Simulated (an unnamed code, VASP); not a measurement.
# Two plane-wave programs on NbRu

```
CELL_PARAMETERS angstrom
3.00726 0.00000 0.00000
0.00000 3.00726 0.00000
0.00000 0.00000 3.36255
ATOMIC_POSITIONS crystal
Nb 0.00000 0.00000 0.00000
Ru 0.50000 0.50000 0.50000
```

Alike in both runs: functional LDA; k mesh 14 × 14 × 12; occupations fermi-dirac, width 0.15 eV; no spin polarisation.

The unnamed code relaxed the structure, and its values are those at the end. VASP's run is a single point on that final structure, the one shown.

|  | VASP | unnamed code |
| --- | --- | --- |
| version | VASP 6.6.1 | unnamed code |
| potentials or method | VASP PAW LDA potentials, release 64 (Nb_sv, Ru_pv) | scalar-relativistic, plane waves, PAW |
| plane-wave cutoff (eV) | 520 | 420 |
| valence electrons in the cell | 27 | 29 |

```tsv
	VASP	unnamed code	unnamed code less VASP
gap on the k mesh at the Fermi level (eV)	none	none	-
pressure (GPa)	-0.7	0.0	+0.73
```

LDA's correlation is that of Perdew and Zunger in VASP and of Perdew and Wang (1992) in the unnamed code. A gap of «none» marks a metal or a gap that the smearing closes. VASP's potentials hold 27 valence electrons a cell and the unnamed code's 29, so a difference there can come from the potentials and not from the codes.

Time and hardware:

|  | unnamed code | VASP |
| --- | --- | --- |
| wall time | 43 s | not given |
| run on | 1 thread | 1 core |
| processor | Arm Neoverse V1 | Intel Xeon 6975P-C (Granite Rapids) |
| launch command | `dft run input.yaml --threads 1 --pin off --max-ram 3072MiB --backend cpu --events-out ev --progress --plain --runs-dir out` | `mpirun -np 1 vasp_std > vasp.out` |

Each run was timed once on a shared host, so it is rough. The unnamed code's time covers its whole relaxation, of 5 steps. The unnamed code was a development build.
